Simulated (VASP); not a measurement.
# BIr4 (Pm-3m) in VASP: a series of runs

BIr4 is run at these levels: PBE; tasks: single point, relaxation of cell and atoms.

Everything below comes from runs of VASP 6.6.1. Logs are shortened: lines on timing, memory, paths and dates and some standing lists are left out, and cuts for length are marked.

### Step 1. The cell of the first run

The structure is cubic, space group Pm-3m (No. 221). Conventional cell: a = 4.086 Å, b = 4.086 Å, c = 4.086 Å, α = 90.00°, β = 90.00°, γ = 90.00°. B (site symmetry m-3m) has 6 Ir at 2.04 Å within 2.7 Å. Within 2.7 Å of Ir (site symmetry 4/mmm) lie 2 B at 2.04 Å. Ir (site symmetry m-3m) has 12 Ir at 2.89 Å and 8 B at 3.54 Å within 3.8 Å.

The cell was generated, and may not be a known phase.

### Step 2. Single point, PBE

Input file INCAR:

```
PREC     = Accurate       # precision mode
ENCUT    = 500            # plane-wave cutoff, eV
EDIFF    = 1E-6           # SCF threshold, eV
ISMEAR   = 0              # smearing method
SIGMA    = 0.1            # smearing width, eV
LREAL    = False          # projectors in reciprocal space
LASPH    = True           # aspherical terms in the spheres
NELM     = 120            # most SCF steps
ALGO     = Normal         # electronic algorithm
ISIF     = 2              # what is computed and relaxed
LWAVE    = False          # write WAVECAR
LCHARG   = True           # write CHGCAR
GGA      = PE             # functional
LELF     = True           # ELF
LVHAR    = True         
NBANDS   = 28             # bands
GGA_COMPAT= False
```

Input file KPOINTS:

```
Automatic mesh
0
Gamma
  10 10 10
```

Input file POSCAR:

```
BIr4
1.0
    4.0864264703      0.0000000000      0.0000000000
    0.0000000000      4.0864264703      0.0000000000
    0.0000000000      0.0000000000      4.0864264703
B Ir
1 4
Direct
    0.0000000000      0.0000000000      0.0000000000
    0.5000000000      0.0000000000      0.0000000000
    0.0000000000      0.5000000000      0.0000000000
    0.0000000000      0.0000000000      0.5000000000
    0.5000000000      0.5000000000      0.5000000000
```

Potentials or basis: VASP PAW PBE potentials, release 64 (B, Ir).

The run is started by

```console
$ cat potpaw_PBE.64/B/POTCAR potpaw_PBE.64/Ir/POTCAR > POTCAR
$ mpirun -np 1 vasp_std > vasp.out
```

OUTCAR:

```text
PREC = Accurate
   ENCUT = 500
   EDIFF = 1E-6
   ISMEAR = 0
   LREAL = False
   LASPH = True
   NELM = 120
   ISIF = 2
   GGA = PE

 ion  position               nearest neighbor table
   1  0.000  0.000  0.000-   2 2.04   3 2.04   4 2.04   4 2.04   3 2.04   2 2.04
   2  0.500  0.000  0.000-   1 2.04   1 2.04   4 2.89   5 2.89   4 2.89   5 2.89   3 2.89   5 2.89
                             5 2.89   3 2.89   3 2.89   4 2.89   4 2.89   3 2.89
   3  0.000  0.500  0.000-   1 2.04   1 2.04   4 2.89   5 2.89   4 2.89   5 2.89   2 2.89   2 2.89
                             4 2.89   4 2.89   2 2.89   5 2.89   5 2.89   2 2.89
   4  0.000  0.000  0.500-   1 2.04   1 2.04   3 2.89   5 2.89   2 2.89   2 2.89   3 2.89   3 2.89
                             5 2.89   3 2.89   2 2.89   5 2.89   2 2.89   5 2.89
   5  0.500  0.500  0.500-   2 2.89   3 2.89   4 2.89   2 2.89   3 2.89   2 2.89   4 2.89   2 2.89
                             3 2.89   4 2.89   3 2.89   4 2.89

  LATTYP: Found a simple cubic cell.
 ALAT       =     4.0864264703

  Lattice vectors:

 A1 = (   4.0864264703,   0.0000000000,   0.0000000000)
 A2 = (   0.0000000000,   4.0864264703,   0.0000000000)
 A3 = (   0.0000000000,   0.0000000000,   4.0864264703)

Analysis of symmetry for initial positions (statically):
=====================================================================
 Subroutine PRICEL returns:
 Original cell was already a primitive cell.

 Routine SETGRP: Setting up the symmetry group for a
 simple cubic supercell.

 Subroutine GETGRP returns: Found 48 space group operations
 (whereof 48 operations were pure point group operations)
 out of a pool of 48 trial point group operations.

The static configuration has the point symmetry O_h .

Analysis of symmetry for dynamics (positions and initial velocities):
=====================================================================
 Subroutine PRICEL returns:
 Original cell was already a primitive cell.

 Routine SETGRP: Setting up the symmetry group for a
 simple cubic supercell.

 Subroutine GETGRP returns: Found 48 space group operations
 (whereof 48 operations were pure point group operations)
 out of a pool of 48 trial point group operations.

The dynamic configuration has the point symmetry O_h .

 Subroutine INISYM returns: Found 48 space group operations
 (whereof 48 operations are pure point group operations),
 and found     1 'primitive' translations

----------------------------------------------------------------------------------------

                                     Primitive cell

  volume of cell :      68.2388

  direct lattice vectors                    reciprocal lattice vectors
     4.086426470  0.000000000  0.000000000     0.244712589  0.000000000  0.000000000
     0.000000000  4.086426470  0.000000000     0.000000000  0.244712589  0.000000000
     0.000000000  0.000000000  4.086426470     0.000000000  0.000000000  0.244712589

  length of vectors
     4.086426470  4.086426470  4.086426470     0.244712589  0.244712589  0.244712589

  position of ions in fractional coordinates (direct lattice)
     0.000000000  0.000000000  0.000000000
     0.500000000  0.000000000  0.000000000
     0.000000000  0.500000000  0.000000000
     0.000000000  0.000000000  0.500000000
     0.500000000  0.500000000  0.500000000

  ion indices of the primitive-cell ions
   primitive index   ion index
                 1           1
                 2           2
                 3           3
                 4           4
                 5           5

----------------------------------------------------------------------------------------

 KPOINTS: Automatic mesh

Automatic generation of k-mesh.
 Grid dimensions read from file:
 generate k-points for:   10   10   10

 Generating k-lattice:

  Cartesian coordinates                     Fractional coordinates (reciprocal lattice)
     0.024471259  0.000000000  0.000000000     0.100000000  0.000000000  0.000000000
     0.000000000  0.024471259  0.000000000     0.000000000  0.100000000  0.000000000
     0.000000000  0.000000000  0.024471259     0.000000000  0.000000000  0.100000000

  Length of vectors
     0.024471259  0.024471259  0.024471259

  Shift w.r.t. Gamma in fractional coordinates (k-lattice)
     0.000000000  0.000000000  0.000000000

 Subroutine IBZKPT returns following result:
 ===========================================

 Found     56 irreducible k-points:

 Following reciprocal coordinates:
            Coordinates               Weight
  0.000000  0.000000  0.000000      1.000000
  0.100000  0.000000  0.000000      6.000000
  0.200000  0.000000  0.000000      6.000000
  0.300000  0.000000  0.000000      6.000000
  0.400000  0.000000  0.000000      6.000000
  0.500000  0.000000  0.000000      3.000000
[... 16 lines left out ...]
  0.200000  0.100000  0.100000     24.000000
  0.300000  0.100000  0.100000     24.000000
 [... further k-points ...]
   k-points           NKPTS =     56   k-points in BZ     NKDIM =     56   number of bands    NBANDS=     28
   number of dos      NEDOS =    301   number of ions     NIONS =      5
   total plane-waves  NPLWV =  27000
   dimension x,y,z NGX =    30 NGY =   30 NGZ =   30
   dimension x,y,z NGXF=    60 NGYF=   60 NGZF=   60
   ions per type =               1   4
   NGX,Y,Z   is equivalent  to a cutoff of  12.20, 12.20, 12.20 a.u.
   NGXF,Y,Z  is equivalent  to a cutoff of  24.41, 24.41, 24.41 a.u.
 SYSTEM =  unknown system
   PREC   = accura    normal or accurate (medium, high low for compatibility)
   ISTART =      0    job   : 0-new  1-cont  2-samecut
   ICHARG =      2    charge: 1-file 2-atom 10-const
   ISPIN  =      1    spin polarized calculation?
   LNONCOLLINEAR =      F non collinear calculations
   LSORBIT =      F    spin-orbit coupling
   LASPH  =      T    aspherical Exc in radial PAW
   ENCUT  =  500.0 eV  36.75 Ry    6.06 a.u.   7.45  7.45  7.45*2*pi/ulx,y,z
   NELM   =    120;   NELMIN=  2; NELMDL= -5     # of ELM steps
   EDIFF  = 0.1E-05   stopping-criterion for ELM
   LREAL  =      F    real-space projection
   EDIFFG = 0.1E-04   stopping-criterion for IOM
   NSW    =      0    number of steps for IOM
   IBRION =     -1    ionic relax: 0-MD 1-quasi-New 2-CG
   NFREE  =      0    steps in history (QN), initial steepest desc. (CG)
   ISIF   =      2    stress and relaxation
   ISYM   =      2    0-nonsym 1-usesym 2-fastsym
   POTIM  = 0.5000    time-step for ionic-motion
   TEBEG  =    0.0;   TEEND  =   0.0 temperature during run
   PSTRESS=    0.0 pullay stress
   NELECT =      39.0000    total number of electrons
   NUPDOWN=      -1.0000    fix difference up-down
   EMIN   =  10.00;   EMAX   =-10.00  energy-range for DOS
   EFERMI =   0.00;   METHOD = LEGACY
   ISMEAR =     0;   SIGMA  =   0.10  broadening in eV -4-tet -1-fermi 0-gaus
   EFERMI_NEDOS =   21; number of points for ismear=-14 and -15
   IALGO  =     38    algorithm
   IMIX   =      4    mixing-type and parameters
     AMIX     =   0.40;   BMIX     =  1.00
     AMIX_MAG =   1.60;   BMIX_MAG =  1.00
  volume/ion in A,a.u.               =      13.65        92.10
  Fermi-wavevector in a.u.,A,eV,Ry     =   1.358582  2.567349 25.112904  1.845746
  Thomas-Fermi vector in A             =   2.485403
   LORBIT       =      0    0 simple, 1 ext, 2 COOP (PROOUT), +10 PAW based schemes
   GGA     = PE    functional components
   LHFCALC =     F    Hartree Fock is set to
   AEXX    =    0.0000 exact exchange contribution
   IVDW    =     0    specifies the selected vdW correction
   LEPSILON=     F    determine dielectric tensor
   LRPA    =     F    only Hartree local field effects (RPA)
 non-spin polarized calculation
 Gauss-broadening in eV      SIGMA  =   0.10
  energy-cutoff  :      500.00
  volume of cell :       68.24
 maximum number of plane-waves:      1763
 NGX is ok and might be reduce to    30

 number of electron      38.9999987 magnetization

 Free energy of the ion-electron system (eV)
  ---------------------------------------------------
  ext. energy  EPLUGINS =         0.00000000
  ---------------------------------------------------
  free energy    TOTEN  =       -40.21607422 eV

  energy without entropy =      -40.18293413  energy(sigma->0) =      -40.19950418

 E-fermi :   8.7539     XC(G=0): -13.2947

 val. band max:        8.7267232109   @ k =   0.2000   0.2000   0.2000
 cond. band min:       8.7562287890   @ k =   0.4000   0.2000   0.2000
 fundamental gap:      0.0295055781
 Fermi energy:         8.7539293904

 k-point     1 :       0.0000    0.0000    0.0000
  band No.  band energies     occupation
      1      -4.0572      2.00000
      2       0.5727      2.00000
      3       2.5578      2.00000
      4       2.5578      2.00000
      5       2.5578      2.00000
      6       2.6005      2.00000
[... 20 lines left out ...]
     27      13.9285      0.00000
     28      15.9718      0.00000

 k-point     2 :       0.1000    0.0000    0.0000
  band No.  band energies     occupation
      1      -3.9602      2.00000
      2       0.6681      2.00000
      3       2.6064      2.00000
      4       2.6107      2.00000
      5       2.6107      2.00000
      6       2.6487      2.00000
[... 20 lines left out ...]
     27      14.2049      0.00000
     28      15.6845      0.00000

 k-point     3 :       0.2000    0.0000    0.0000
  band No.  band energies     occupation
      1      -3.6808      2.00000
      2       0.9348      2.00000
      3       2.7478      2.00000
      4       2.7516      2.00000
      5       2.7668      2.00000
      6       2.7668      2.00000
[... 20 lines left out ...]
     27      14.8532      0.00000
     28      15.1139      0.00000

 k-point     4 :       0.3000    0.0000    0.0000
  band No.  band energies     occupation
      1      -3.2630      2.00000
      2       1.2668      2.00000
      3       2.6681      2.00000
      4       2.9653      2.00000
      5       3.0155      2.00000
      6       3.0155      2.00000
[... 578 lines left out ...]
     27      14.3319      0.00000
     28      16.2229      0.00000

 k-point    23 :       0.2000    0.1000    0.1000
  band No.  band energies     occupation
      1      -3.4939      2.00000
      2       1.1198      2.00000
      3       2.6963      2.00000
      4       2.7232      2.00000
      5       2.7358      2.00000
      6       3.0624      2.00000
[... 20 lines left out ...]
     27      14.9573      0.00000
     28      15.5543      0.00000

 k-point    24 :       0.3000    0.1000    0.1000
  band No.  band energies     occupation
      1      -3.0807      2.00000
      2       1.4313      2.00000
      3       2.4866      2.00000
      4       2.8504      2.00000
      5       2.8612      2.00000
      6       3.3053      2.00000
[... 20 lines left out ...]
     27      15.1380      0.00000
     28      15.8949      0.00000

 [... further k-points ...]
[... 5 lines left out ...]
  --------------------------------------------------------------------------------------
  -------------------------------------------------------------------------------------
  Total        0.4648725      0.4648725      0.4648725     -0.0000000     -0.0000000      0.0000000
  in kB       10.9147386     10.9147386     10.9147386     -0.0000000     -0.0000000      0.0000000
  external PRESSURE =      10.9147386 kB  Pullay stress =       0.0000000 kB

 VOLUME and BASIS-vectors are now :
 -----------------------------------------------------------------------------
  energy-cutoff  :      500.00
  volume of cell :       68.24
      direct lattice vectors                 reciprocal lattice vectors
     4.086426470  0.000000000  0.000000000     0.244712589  0.000000000  0.000000000
     0.000000000  4.086426470  0.000000000     0.000000000  0.244712589  0.000000000
     0.000000000  0.000000000  4.086426470     0.000000000  0.000000000  0.244712589

 POSITION                                       TOTAL-FORCE (eV/Angst)
 -----------------------------------------------------------------------------------
      0.00000      0.00000      0.00000         0.000000      0.000000      0.000000
      2.04321      0.00000      0.00000         0.000000      0.000000      0.000000
      0.00000      2.04321      0.00000         0.000000      0.000000      0.000000
      0.00000      0.00000      2.04321         0.000000      0.000000      0.000000
      2.04321      2.04321      2.04321         0.000000      0.000000      0.000000
 -----------------------------------------------------------------------------------
    total drift:                                0.000000     -0.000000      0.000000

  FREE ENERGIE OF THE ION-ELECTRON SYSTEM (eV)
  ---------------------------------------------------
  free  energy   TOTEN  =       -40.2160742207 eV

  energy  without entropy=      -40.1829341348  energy(sigma->0) =      -40.19950418
```

Wall time 3 min (1 thread of Intel Xeon 8481C, shared host); peak memory 0.22 GiB.

What came out:

| Property | Result |
| --- | --- |
| Free energy | -40.2161 eV |
| Pressure | 1.1 GPa |
| Band gap on the k mesh | zero (an odd number of electrons rules out a gap without spin polarisation) |

Levels at points of the mesh, in eV from the Fermi level:
```csv
k point,band 16,band 17,band 18,band 19,band 20,band 21,band 22,band 23,band 24,band 25
"(0.00, 0.00, 0.00)",0.14,0.14,0.39,0.47,0.47,0.47,1.07,1.07,1.07,5.17
"(0.50, 0.00, 0.00)",-1.79,-1.79,-1.57,-1.27,-0.20,0.47,1.07,2.28,2.28,5.37
"(0.50, 0.50, 0.00)",-1.70,-1.58,-1.23,-1.23,-1.22,1.22,1.22,1.41,2.10,4.18
"(0.50, 0.50, 0.50)",-0.63,-0.04,-0.04,-0.04,0.18,0.18,0.18,0.61,0.61,4.22
```

Caveat: spin-orbit coupling is left out, which moves the levels of the heavy elements.

### Step 3. Single point, PBE

Input file INCAR:

```
PREC = Accurate
ENCUT = 500
EDIFF = 1E-6
ISMEAR = 0
SIGMA = 0.1
LREAL = F
LASPH = T
NELM = 120
ALGO = Normal
ISIF = 2
LWAVE = F
LCHARG = F
GGA = PE
NBANDS = 28
GGA_COMPAT = F
```

Input file KPOINTS:

```
regular mesh
0
Gamma
  4 4 4
```

Changes to POSCAR since step 2:

```diff
@@ -2,5 +2,5 @@
 1.0
-    4.0864264703      0.0000000000      0.0000000000
-    0.0000000000      4.0864264703      0.0000000000
-    0.0000000000      0.0000000000      4.0864264703
+    4.0873841097      0.0000000000      0.0000000000
+    0.0000000000      4.0873841097      0.0000000000
+    0.0000000000      0.0000000000      4.0873841097
 B Ir
```

Potentials or basis: VASP PAW PBE potentials, release 64 (B, Ir).

The run is started by

```console
$ cat potpaw_PBE.64/B/POTCAR potpaw_PBE.64/Ir/POTCAR > POTCAR
$ mpirun -np 1 vasp_std > vasp.out
```

Wall time 23 s (1 thread of AMD EPYC (Zen 4), shared host); peak memory 0.14 GiB.

The run converged. Its results:

```
Free energy            : -40.1172 eV
Pressure               : 0.9 GPa
Band gap on the k mesh : zero (an odd number of electrons rules out a gap without spin polarisation)
```

Levels at points of the mesh, in eV from the Fermi level:
```
           k point  band 15  band 16  band 17  band 18  band 19  band 20  band 21  band 22  band 23  band 24
(0.00, 0.00, 0.00)    -1.84     0.16     0.16     0.41     0.52     0.52     0.52     1.08     1.08     1.08
(0.50, 0.00, 0.00)    -1.80    -1.77    -1.77    -1.57    -1.23    -0.19     0.53     1.08     2.37     2.37
(0.50, 0.50, 0.00)    -2.02    -1.64    -1.58    -1.21    -1.21    -1.20     1.27     1.27     1.45     2.11
(0.50, 0.50, 0.50)    -0.59    -0.59    -0.01    -0.01    -0.01     0.22     0.22     0.22     0.61     0.61
```

Caveat: the k points lie up to 0.38 Å⁻¹ apart, too coarse for converged energies and pressures of a metal; spin-orbit coupling is left out, which moves the levels of the heavy elements.

### Step 4. Single point, PBE, collinear spin

Input file INCAR:

```
PREC = Accurate ; ENCUT = 500
EDIFF = 1E-6 ; ISMEAR = 0
SIGMA = 0.1 ; LREAL = False
LASPH = True ; NELM = 200
ALGO = Normal ; ISIF = 2
LWAVE = False ; LCHARG = False
ISPIN = 2 ; MAGMOM = 0 1 1 1 1
LORBIT = 11 ; LMAXMIX = 4
GGA = PE ; NBANDS = 32
GGA_COMPAT = False
```

Input file KPOINTS:

```
Automatic mesh
0
Gamma
  4 4 4
```

POSCAR is that of step 3.

The run is started by

```console
$ cat potpaw_PBE.64/B/POTCAR potpaw_PBE.64/Ir/POTCAR > POTCAR
$ mpirun -np 1 vasp_std > vasp.out
```

It took 34 s on 1 thread of Intel Xeon (Emerald Rapids), shared host; peak memory 0.2 GiB.

The run converged. Its results:

```yaml
Free_energy: -40.1172 eV
Pressure: 0.9 GPa
Net_moment: 0.00 μB per cell
Valence_electrons_inside_the_program's_atomic_spheres: B 2.12; Ir 8.37, 7.95 (each value once)
```

Levels at points of the mesh, in eV from the Fermi level:
Spin up:
| k point | band 16 | band 17 | band 18 | band 19 | band 20 | band 21 | band 22 | band 23 |
| --- | --- | --- | --- | --- | --- | --- | --- | --- |
| (0.00, 0.00, 0.00) | 0.16 | 0.16 | 0.41 | 0.52 | 0.52 | 0.52 | 1.07 | 1.07 |
| (0.50, 0.00, 0.00) | -1.77 | -1.77 | -1.57 | -1.23 | -0.19 | 0.53 | 1.08 | 2.37 |
| (0.50, 0.50, 0.00) | -1.64 | -1.58 | -1.21 | -1.21 | -1.20 | 1.27 | 1.27 | 1.45 |
| (0.50, 0.50, 0.50) | -0.59 | -0.01 | -0.01 | -0.01 | 0.22 | 0.22 | 0.22 | 0.61 |
Spin down:
```
           k point  band 16  band 17  band 18  band 19  band 20  band 21  band 22  band 23
(0.00, 0.00, 0.00)     0.16     0.16     0.41     0.52     0.52     0.52     1.08     1.08
(0.50, 0.00, 0.00)    -1.77    -1.77    -1.57    -1.23    -0.19     0.53     1.08     2.37
(0.50, 0.50, 0.00)    -1.64    -1.58    -1.21    -1.21    -1.20     1.27     1.27     1.45
(0.50, 0.50, 0.50)    -0.59    -0.01    -0.01    -0.01     0.22     0.22     0.22     0.61
```

Caveat: the k points lie up to 0.38 Å⁻¹ apart; spin-orbit coupling is left out, which moves the levels of the heavy elements.

(Continued in part 2 of 2.)

The gap in the log of VASP goes by the Fermi energy; the results here count the filled bands.